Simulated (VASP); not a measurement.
Write the native input for VASP 6.6.1 that does the following.

```yaml
Task: single point
Functional: PBE
Potentials_or_basis: VASP PAW PBE potentials, release 64 (Mn_pv)
Cutoff: 400 eV
k_mesh: 1 × 1 × 1
Occupations: fermi-dirac, width 0.1 eV
Spin: collinear spin, ferromagnetic start
Starting_moments: "[5.0] μB"
Dipole_correction: no
Further_INCAR_settings: ALGO = Normal; EDIFF = 1e-06; NBANDS = 16
```

The structure of Mn lies in POSCAR:

```
Mn
1.0
    9.0000000000      0.0000000000      0.0000000000
    0.0000000000      9.3000000000      0.0000000000
    0.0000000000      0.0000000000      9.6000000000
Mn
1
Direct
    0.4972325500      0.4977741400      0.5013493200
```

The input as run:

INCAR

```
SYSTEM = Mn
  PREC = Accurate
  ENCUT = 400
  EDIFF = 1E-6
  ISMEAR = -1
  SIGMA = 0.1
  LREAL = .False.
  LASPH = .True.
  NELM = 200
  ALGO = Normal
  ISIF = 2
  LWAVE = .False.
  LCHARG = .False.
  ISPIN = 2
  MAGMOM = 5
  LORBIT = 11
  LMAXMIX = 4
  GGA = PE
  NBANDS = 16
  GGA_COMPAT = .False.
```

KPOINTS

```
Automatic mesh
0
Gamma
  1 1 1
  0 0 0
```

Potentials or basis: VASP PAW PBE potentials, release 64 (Mn_pv).

Run with:

```sh
$ cat potpaw_PBE.64/Mn_pv/POTCAR > POTCAR
$ mpirun -np 1 vasp_gam > vasp.out
```

It gave:

```
Gap between the frontier levels                       : 0.72 eV
Net moment                                            : 5.00 μB per cell
Site moments                                          : Mn +4.66 μB
Valence electrons inside the program's atomic spheres : Mn 11.18
```

Wall time 72 s on 1 thread of Intel Xeon 6975P-C (shared host), peak memory 0.66 GiB.
